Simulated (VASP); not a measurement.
# Sc4Al (I4/m) in VASP: a series of runs

Runs on Sc4Al. Level: PBE. Tasks: relaxation of cell and atoms, single point.

Everything below comes from runs of VASP 6.6.1. Logs are shortened: lines on timing, memory, paths and dates and some standing lists are left out, and cuts for length are marked.

### 1 The cell of the first run

Symmetry: I4/m, No. 87, tetragonal system. Conventional cell: a = 6.564 Å, b = 6.564 Å, c = 4.151 Å, α = 90.00°, β = 90.00°, γ = 90.00°. Within 3.9 Å of Sc (site symmetry m) lie 9 Sc at 2.94 Å and 3 Al at 2.94 Å. Al (site symmetry 4/m) has 12 Sc at 2.94 Å within 3.9 Å.

### 2 Relaxation of cell and atoms, PBE

Input file INCAR:

```
SYSTEM = Sc4Al
PREC = Accurate
ENCUT = 600
EDIFF = 1E-6
ISMEAR = 0
SIGMA = 0.1
LREAL = .False.
LASPH = .True.
NELM = 80
ALGO = Fast
ISIF = 3
LWAVE = .False.
LCHARG = .False.
GGA = PE
IBRION = 2
NSW = 90
EDIFFG = -0.04
```

Input file KPOINTS:

```
Automatic mesh
0
Gamma
  6 6 6
  0 0 0
```

Input file POSCAR:

```
Sc4Al
1.0
   -3.2820137600      3.2820137600      2.0757277600
    3.2820137600     -3.2820137600      2.0757277600
    3.2820137600      3.2820137600     -2.0757277600
Sc Al
4 1
Direct
    0.8000000000      0.4000000000      0.2000000000
    0.4000000000      0.2000000000      0.6000000000
    0.6000000000      0.8000000000      0.4000000000
    0.2000000000      0.6000000000      0.8000000000
    0.0000000000      0.0000000000      0.0000000000
```

Potentials or basis: VASP PAW PBE potentials, release 64 (Sc_sv, Al).

Run with:

```
cat potpaw_PBE.64/Sc_sv/POTCAR potpaw_PBE.64/Al/POTCAR > POTCAR
mpirun -np 1 vasp_std > vasp.out
```

OUTCAR:

```text
SYSTEM = Sc4Al
   PREC = Accurate
   ENCUT = 600
   EDIFF = 1E-6
   ISMEAR = 0
   LREAL = .False.
   LASPH = .True.
   NELM = 80
   ISIF = 3
   GGA = PE
   IBRION = 2
   NSW = 90
   EDIFFG = -0.04

 ion  position               nearest neighbor table
   1  0.800  0.400  0.200-   3 2.94   4 2.94   5 2.94   2 2.94   2 2.94   5 2.94   3 2.94   4 2.94
                             2 2.94   5 2.94   3 2.94   4 2.94
   2  0.400  0.200  0.600-   4 2.94   5 2.94   1 2.94   3 2.94   3 2.94   3 2.94   1 2.94   5 2.94
                             5 2.94   4 2.94   1 2.94   4 2.94
   3  0.600  0.800  0.400-   1 2.94   5 2.94   4 2.94   2 2.94   2 2.94   2 2.94   4 2.94   5 2.94
                             5 2.94   1 2.94   4 2.94   1 2.94
   4  0.200  0.600  0.800-   2 2.94   1 2.94   5 2.94   3 2.94   5 2.94   3 2.94   2 2.94   1 2.94
                             5 2.94   3 2.94   2 2.94   1 2.94
   5  0.000  0.000  0.000-   2 2.94   3 2.94   4 2.94   1 2.94   3 2.94   1 2.94   2 2.94   4 2.94
                             3 2.94   2 2.94   4 2.94   1 2.94

  LATTYP: Found a body centered tetragonal cell.
 ALAT       =     6.5640275200
 C/A-ratio  =     0.6324555324

  Lattice vectors:

 A1 = (  -3.2820137600,   3.2820137600,   2.0757277600)
 A2 = (   3.2820137600,  -3.2820137600,   2.0757277600)
 A3 = (   3.2820137600,   3.2820137600,  -2.0757277600)

Analysis of symmetry for initial positions (statically):
=====================================================================
 Subroutine PRICEL returns:
 Original cell was already a primitive cell.

 Routine SETGRP: Setting up the symmetry group for a
 body centered tetragonal supercell.

 Subroutine GETGRP returns: Found  8 space group operations
 (whereof  8 operations were pure point group operations)
 out of a pool of 16 trial point group operations.

The static configuration has the point symmetry C_4h.

Analysis of symmetry for dynamics (positions and initial velocities):
=====================================================================
 Subroutine PRICEL returns:
 Original cell was already a primitive cell.

 Routine SETGRP: Setting up the symmetry group for a
 body centered tetragonal supercell.

 Subroutine GETGRP returns: Found  8 space group operations
 (whereof  8 operations were pure point group operations)
 out of a pool of 16 trial point group operations.

The dynamic configuration has the point symmetry C_4h.

 Subroutine INISYM returns: Found  8 space group operations
 (whereof  8 operations are pure point group operations),
 and found     1 'primitive' translations

----------------------------------------------------------------------------------------

                                     Primitive cell

  volume of cell :      89.4358

  direct lattice vectors                    reciprocal lattice vectors
    -3.282013760  3.282013760  2.075727760     0.000000000  0.152345492  0.240879372
     3.282013760 -3.282013760  2.075727760     0.152345492  0.000000000  0.240879372
     3.282013760  3.282013760 -2.075727760     0.152345492  0.152345492  0.000000000

  length of vectors
     5.084473854  5.084473854  5.084473854     0.285012317  0.285012317  0.215449061

  position of ions in fractional coordinates (direct lattice)
     0.800000000  0.400000000  0.200000000
     0.400000000  0.200000000  0.600000000
     0.600000000  0.800000000  0.400000000
     0.200000000  0.600000000  0.800000000
     0.000000000  0.000000000  0.000000000

  ion indices of the primitive-cell ions
   primitive index   ion index
                 1           1
                 2           2
                 3           3
                 4           4
                 5           5

----------------------------------------------------------------------------------------

 KPOINTS: Automatic mesh

Automatic generation of k-mesh.
 Grid dimensions read from file:
 generate k-points for:    6    6    6

 Generating k-lattice:

  Cartesian coordinates                     Fractional coordinates (reciprocal lattice)
     0.000000000  0.025390915  0.040146562     0.166666667 -0.000000000  0.000000000
     0.025390915  0.000000000  0.040146562    -0.000000000  0.166666667  0.000000000
     0.025390915  0.025390915  0.000000000     0.000000000  0.000000000  0.166666667

  Length of vectors
     0.047502053  0.047502053  0.035908177

  Shift w.r.t. Gamma in fractional coordinates (k-lattice)
     0.000000000  0.000000000  0.000000000

 Subroutine IBZKPT returns following result:
 ===========================================

 Found     36 irreducible k-points:

 Following reciprocal coordinates:
            Coordinates               Weight
  0.000000  0.000000  0.000000      1.000000
  0.166667 -0.000000  0.000000      8.000000
  0.333333 -0.000000  0.000000      8.000000
  0.500000  0.000000  0.000000      4.000000
  0.166667  0.166667  0.000000      8.000000
  0.333333  0.166667  0.000000      8.000000
[... 16 lines left out ...]
 -0.333333  0.333333 -0.166667      4.000000
 -0.166667  0.333333  0.166667      8.000000
 [... further k-points ...]
   k-points           NKPTS =     36   k-points in BZ     NKDIM =     36   number of bands    NBANDS=     28
   number of dos      NEDOS =    301   number of ions     NIONS =      5
   total plane-waves  NPLWV =  74088
   dimension x,y,z NGX =    42 NGY =   42 NGZ =   42
   dimension x,y,z NGXF=    84 NGYF=   84 NGZF=   84
   ions per type =               4   1
   NGX,Y,Z   is equivalent  to a cutoff of  13.73, 13.73, 13.73 a.u.
   NGXF,Y,Z  is equivalent  to a cutoff of  27.47, 27.47, 27.47 a.u.
 SYSTEM =  Sc4Al
   PREC   = accura    normal or accurate (medium, high low for compatibility)
   ISTART =      0    job   : 0-new  1-cont  2-samecut
   ICHARG =      2    charge: 1-file 2-atom 10-const
   ISPIN  =      1    spin polarized calculation?
   LNONCOLLINEAR =      F non collinear calculations
   LSORBIT =      F    spin-orbit coupling
   LASPH  =      T    aspherical Exc in radial PAW
   ENCUT  =  600.0 eV  44.10 Ry    6.64 a.u.  10.15 10.15 10.15*2*pi/ulx,y,z
   NELM   =     80;   NELMIN=  2; NELMDL= -5     # of ELM steps
   EDIFF  = 0.1E-05   stopping-criterion for ELM
   LREAL  =      F    real-space projection
   EDIFFG = -.4E-01   stopping-criterion for IOM
   NSW    =     90    number of steps for IOM
   IBRION =      2    ionic relax: 0-MD 1-quasi-New 2-CG
   NFREE  =      1    steps in history (QN), initial steepest desc. (CG)
   ISIF   =      3    stress and relaxation
   ISYM   =      2    0-nonsym 1-usesym 2-fastsym
   POTIM  = 0.5000    time-step for ionic-motion
   TEBEG  =    0.0;   TEEND  =   0.0 temperature during run
   PSTRESS=    0.0 pullay stress
   NELECT =      47.0000    total number of electrons
   NUPDOWN=      -1.0000    fix difference up-down
   EMIN   =  10.00;   EMAX   =-10.00  energy-range for DOS
   EFERMI =   0.00;   METHOD = LEGACY
   ISMEAR =     0;   SIGMA  =   0.10  broadening in eV -4-tet -1-fermi 0-gaus
   EFERMI_NEDOS =   21; number of points for ismear=-14 and -15
   IALGO  =     68    algorithm
   IMIX   =      4    mixing-type and parameters
     AMIX     =   0.40;   BMIX     =  1.00
     AMIX_MAG =   1.60;   BMIX_MAG =  1.00
  volume/ion in A,a.u.               =      17.89       120.71
  Fermi-wavevector in a.u.,A,eV,Ry     =   1.321104  2.496525 23.746468  1.745316
  Thomas-Fermi vector in A             =   2.450882
   LORBIT       =      0    0 simple, 1 ext, 2 COOP (PROOUT), +10 PAW based schemes
   GGA     = PE    functional components
   LHFCALC =     F    Hartree Fock is set to
   AEXX    =    0.0000 exact exchange contribution
   IVDW    =     0    specifies the selected vdW correction
   LEPSILON=     F    determine dielectric tensor
   LRPA    =     F    only Hartree local field effects (RPA)
 conjugate gradient relaxation of ions
 non-spin polarized calculation
 RMM-DIIS sequential band-by-band and
 Gauss-broadening in eV      SIGMA  =   0.10
  energy-cutoff  :      600.00
  volume of cell :       89.44
 maximum number of plane-waves:      3021
 NGX is ok and might be reduce to    42

--------------------------------------- Ionic step        1  -------------------------------------------

 number of electron      47.0000002 magnetization

 Free energy of the ion-electron system (eV)
  ---------------------------------------------------
  ext. energy  EPLUGINS =         0.00000000
  ---------------------------------------------------
  free energy    TOTEN  =       -28.21326274 eV

  energy without entropy =      -28.18282451  energy(sigma->0) =      -28.19804363

------------------------ aborting loop because EDIFF is reached ----------------------------------------

  FORCE on cell =-STRESS in cart. coord.  units (eV):
  Direction    XX          YY          ZZ          XY          YZ          ZX
  --------------------------------------------------------------------------------------
  -------------------------------------------------------------------------------------
  Total       11.0390993     11.0390993     10.9835723      0.0000002     -0.0000000      0.0000000
  in kB      197.7575369    197.7575369    196.7628105      0.0000029     -0.0000000      0.0000000
  external PRESSURE =     197.4259614 kB  Pullay stress =       0.0000000 kB
[... 24 lines left out ...]
  energy  without entropy=      -28.1828245092  energy(sigma->0) =      -28.19804363

--------------------------------------- Ionic step        2  -------------------------------------------

 number of electron      47.0000006 magnetization

 E-fermi :   3.9014     XC(G=0):  -9.7279

 val. band max:        3.8957810254   @ k =   0.3333   0.3333   0.0000
 cond. band min:       3.9038504888   @ k =   0.5000   0.5000   0.5000
 fundamental gap:      0.0080694634
 Fermi energy:         3.9014007582

 k-point     1 :       0.0000    0.0000    0.0000
  band No.  band energies     occupation
      1     -45.6449      2.00000
      2     -45.5851      2.00000
      3     -45.5823      2.00000
      4     -45.5823      2.00000
      5     -24.3932      2.00000
      6     -24.3189      2.00000
[... 733 lines left out ...]
     27       4.9319      0.00000
     28       4.9508      0.00000

 [... further k-points ...]

------------------------ aborting loop because EDIFF is reached ----------------------------------------

  FORCE on cell =-STRESS in cart. coord.  units (eV):
  Direction    XX          YY          ZZ          XY          YZ          ZX
  --------------------------------------------------------------------------------------
  -------------------------------------------------------------------------------------
  Total       -3.0480048     -3.0480048     -3.2877455      0.0000004      0.0000000     -0.0000000
  in kB      -40.3234854    -40.3234854    -43.4951272      0.0000049      0.0000000     -0.0000000
  external PRESSURE =     -41.3806993 kB  Pullay stress =       0.0000000 kB
[... 258 lines left out ...]
  energy  without entropy=      -29.3799356903  energy(sigma->0) =      -29.40165771

--------------------------------------- Ionic step        9  -------------------------------------------

 number of electron      47.0000012 magnetization

 Free energy of the ion-electron system (eV)
  ---------------------------------------------------
  ext. energy  EPLUGINS =         0.00000000
  ---------------------------------------------------
  free energy    TOTEN  =       -29.42444257 eV

  energy without entropy =      -29.38144809  energy(sigma->0) =      -29.40294533

 E-fermi :   4.4021     XC(G=0): -10.0525

 val. band max:        4.4009800254   @ k =   0.3333   0.3333   0.0000
 cond. band min:       4.4167250852   @ k =  -0.3333   0.3333   0.3333
 fundamental gap:      0.0157450599
 Fermi energy:         4.4021014090

 k-point     1 :       0.0000    0.0000    0.0000
  band No.  band energies     occupation
      1     -44.9106      2.00000
      2     -44.8293      2.00000
      3     -44.8192      2.00000
      4     -44.8192      2.00000
      5     -23.7014      2.00000
      6     -23.6207      2.00000
[... 733 lines left out ...]
     27       5.4653      0.00000
     28       5.5665      0.00000

 [... further k-points ...]

------------------------ aborting loop because EDIFF is reached ----------------------------------------

  FORCE on cell =-STRESS in cart. coord.  units (eV):
  Direction    XX          YY          ZZ          XY          YZ          ZX
  --------------------------------------------------------------------------------------
  -------------------------------------------------------------------------------------
  Total        0.0578368      0.0578368      0.1607597      0.0000003      0.0000000      0.0000000
  in kB        0.8308878      0.8308878      2.3094857      0.0000043      0.0000000      0.0000000
  external PRESSURE =       1.3237537 kB  Pullay stress =       0.0000000 kB
[... 20 lines left out ...]
  FREE ENERGIE OF THE ION-ELECTRON SYSTEM (eV)
  ---------------------------------------------------
  free  energy   TOTEN  =       -29.4244425735 eV

  energy  without entropy=      -29.3814480877  energy(sigma->0) =      -29.40294533

 reached required accuracy - stopping structural energy minimisation
```

It took 10 min on 1 thread of Intel Xeon 6975P-C (Granite Rapids), shared host; peak memory 0.34 GiB.

What came out:

```
Free energy                           : -29.4244 eV
Relaxed volume                        : 22.31 Å³/atom
Relaxed cell                          : a = 5.479 Å, b = 5.479 Å, c = 5.479 Å, α = 99.48°, β = 99.48°, γ = 132.11°
Space group after relaxing (to 0.1 Å) : I4/m (No. 87)
Energy gained by relaxing             : 242.2 meV/atom
Ionic steps                           : 9
Pressure after relaxing               : 0.1 GPa
Largest force after relaxing          : 0.040 eV/Å
Band gap on the k mesh                : zero (an odd number of electrons rules out a gap without spin polarisation)
```

Forces on the atoms (eV/Å):
```
Sc  -0.008  0.039  0.000
Sc  -0.039 -0.008  0.000
Sc   0.039  0.008  0.000
Sc   0.008 -0.039  0.000
Al   0.000  0.000  0.000
```

Stress tensor (GPa, compression positive):
```
0.08 0.00 0.00
0.00 0.08 0.00
0.00 0.00 0.23
```

The path:
```
step  energy change (eV)  largest force (eV/Å)  pressure (GPa)  volume (Å³)
   1              0.0000                0.5547           19.74        89.44
   2             -1.0748                0.1148           -4.14       121.11
   3             -1.2000                0.1516            0.04       111.79
   4             -1.1999                0.1464           -0.22       112.27
   5             -1.2038                0.1177           -0.20       112.20
   6             -1.2095                0.0631           -0.14       112.04
   7             -1.2028                0.1734           -0.02       111.71
   8             -1.2101                0.0627           -0.12       111.97
   9             -1.2112                0.0396            0.13       111.53
```

Final structure:
```
CELL_PARAMETERS angstrom
-3.54090 3.54090 2.22375
3.54090 -3.54090 2.22375
3.54090 3.54090 -2.22375
ATOMIC_POSITIONS crystal
Sc 0.79870 0.39303 0.19173
Sc 0.39303 0.20130 0.59433
Sc 0.60697 0.79870 0.40567
Sc 0.20130 0.60697 0.80827
Al 0.00000 0.00000 0.00000
```

Caveat: the volume moved by over 15 % at a fixed basis, so the end points are rough.

### 3 Single point, PBE, collinear spin

This run uses another cell than the first one, of 22.30 Å³/atom.

Input file INCAR:

```
PREC     = Accurate       # precision mode
ENCUT    = 520            # plane-wave cutoff, eV
EDIFF    = 1E-7           # SCF threshold, eV
ISMEAR   = 0              # smearing method
SIGMA    = 0.1            # smearing width, eV
LREAL    = False          # projectors in reciprocal space
LASPH    = True           # aspherical terms in the spheres
NELM     = 150            # most SCF steps
ALGO     = Fast           # electronic algorithm
ISIF     = 2              # what is computed and relaxed
LWAVE    = False          # write WAVECAR
LCHARG   = True           # write CHGCAR
ISPIN    = 2              # spin polarisation
MAGMOM   = 1 1 1 1 0      # initial moments
LORBIT   = 11             # projections on sites
LMAXMIX  = 4              # l up to which the mixer works
GGA      = PE             # functional
LELF     = True           # ELF
LVHAR    = True         
NBANDS   = 36             # bands
```

Input file KPOINTS:

```
regular mesh
0
Gamma
  4 4 4
```

Input file POSCAR:

```
Sc4Al
1.0
   -3.5388838974      3.5388838974      2.2257601676
    3.5388838974     -3.5388838974      2.2257601676
    3.5388838974      3.5388838974     -2.2257601676
Sc Al
4 1
Direct
    0.2009547757      0.3927431120      0.5936978878
    0.6072568880      0.2009547757      0.8082116637
    0.3927431120      0.7990452243      0.1917883363
    0.7990452243      0.6072568880      0.4063021122
    0.0000000000      0.0000000000      0.0000000000
```

Potentials or basis: VASP PAW PBE potentials, release 64 (Sc_sv, Al).

Run with:

```
cat potpaw_PBE.64/Sc_sv/POTCAR potpaw_PBE.64/Al/POTCAR > POTCAR
mpirun -np 1 vasp_std > vasp.out
```

Wall time 3.1 min (1 thread of Intel Xeon 6975P-C (Granite Rapids), shared host); peak memory 0.36 GiB.

It converged, with:

```
Free energy                                           : -29.4116 eV
Pressure                                              : 0.1 GPa
Largest force                                         : 0.045 eV/Å
Net moment                                            : 0.00 μB per cell
Valence electrons inside the program's atomic spheres : Sc 9.44; Al 0.78
```

Forces in eV/Å, atoms in the order of the input:
```
Sc  -0.014 -0.042  0.000
Sc  -0.042  0.014  0.000
Sc   0.042 -0.014  0.000
Sc   0.014  0.042  0.000
Al   0.000  0.000  0.000
```

Stress tensor (GPa, compression positive):
```
0.06 0.00 0.00
0.00 0.06 0.00
0.00 0.00 0.29
```

Levels at points of the mesh, in eV from the Fermi level:
Spin up:
| k point | band 19 | band 20 | band 21 | band 22 | band 23 | band 24 | band 25 | band 26 | band 27 | band 28 |
| --- | --- | --- | --- | --- | --- | --- | --- | --- | --- | --- |
| (0.00, 0.00, 0.00) | -1.67 | -1.59 | -0.97 | -0.41 | -0.05 | -0.05 | 0.06 | 0.57 | 0.57 | 1.00 |
| (0.50, 0.00, 0.00) | -1.75 | -1.72 | -1.06 | -0.60 | -0.19 | 0.08 | 0.33 | 0.41 | 0.93 | 1.24 |
| (0.50, 0.50, 0.00) | -1.51 | -1.41 | -0.49 | -0.45 | -0.37 | -0.18 | 0.43 | 0.58 | 0.94 | 1.06 |
| (0.50, 0.50, 0.50) | -3.05 | -2.08 | -1.31 | -0.32 | -0.31 | 0.02 | 0.84 | 0.84 | 1.07 | 1.07 |
Spin down:
| k point | band 20 | band 21 | band 22 | band 23 | band 24 | band 25 | band 26 | band 27 |
| --- | --- | --- | --- | --- | --- | --- | --- | --- |
| (0.00, 0.00, 0.00) | -1.59 | -0.97 | -0.41 | -0.05 | -0.05 | 0.06 | 0.57 | 0.57 |
| (0.50, 0.00, 0.00) | -1.72 | -1.06 | -0.60 | -0.19 | 0.08 | 0.33 | 0.41 | 0.93 |
| (0.50, 0.50, 0.00) | -1.41 | -0.49 | -0.45 | -0.37 | -0.18 | 0.43 | 0.57 | 0.94 |
| (0.50, 0.50, 0.50) | -2.08 | -1.31 | -0.32 | -0.31 | 0.02 | 0.84 | 0.84 | 1.07 |

Caveat: the k points lie up to 0.42 Å⁻¹ apart.

[end of part 1 of 2]

The gap in the log of VASP goes by the Fermi energy; the results here count the filled bands.